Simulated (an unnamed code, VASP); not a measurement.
# AlRh2 in VASP and in the unnamed code

```
Al Rh
1.0
     3.44294    0.00000    0.00000
    -1.72147    2.98168    0.00000
     0.00000    0.00000    3.71746
Al Rh
1 2
Direct
  0.00000 0.00000 0.00000
  0.33333 0.66667 0.50000
  0.66667 0.33333 0.50000
```

Alike in both runs: task relaxation of cell and atoms; functional PBE; k mesh 6 × 6 × 6; occupations gaussian, width 0.1 eV; no spin polarisation.

```csv
,VASP,unnamed code
version,VASP 6.6.1,unnamed code
potentials or method,"VASP PAW PBE potentials, release 64 (Al, Rh_pv), cutoff 600 eV","scalar-relativistic, plane waves, PAW"
valence electrons in the cell,33,37
```

|  | VASP | unnamed code | unnamed code less VASP |
| --- | --- | --- | --- |
| gap on the k mesh at the Fermi level, each at its own relaxed structure (eV) | none | none | - |
| relaxed volume (Å³/atom) | 14.64 | 14.67 | +0.033 |
| relaxed cell length with the largest relative difference (Å) | 4.291 | 4.296 | +0.0047 |

A gap of «none» marks a metal or a gap that the smearing closes. VASP's potentials hold 33 valence electrons a cell and the unnamed code's 37, so a difference there can come from the potentials and not from the codes.

Noted on VASP's run: the volume moved by over 15 %.

Cost of the runs:

- unnamed code: 11 s of wall time on 1 thread of an Intel Xeon 6975P-C (Granite Rapids), started by `dft run input.yaml --threads 1 --pin off --max-ram 2560MiB --backend cpu --events-out ev --progress --plain --runs-dir out`.

Each time is that of a single run on a shared host, so it is rough. The unnamed code's time covers its whole relaxation, of 14 steps. The unnamed code was a development build. These times show the scale of the cost.
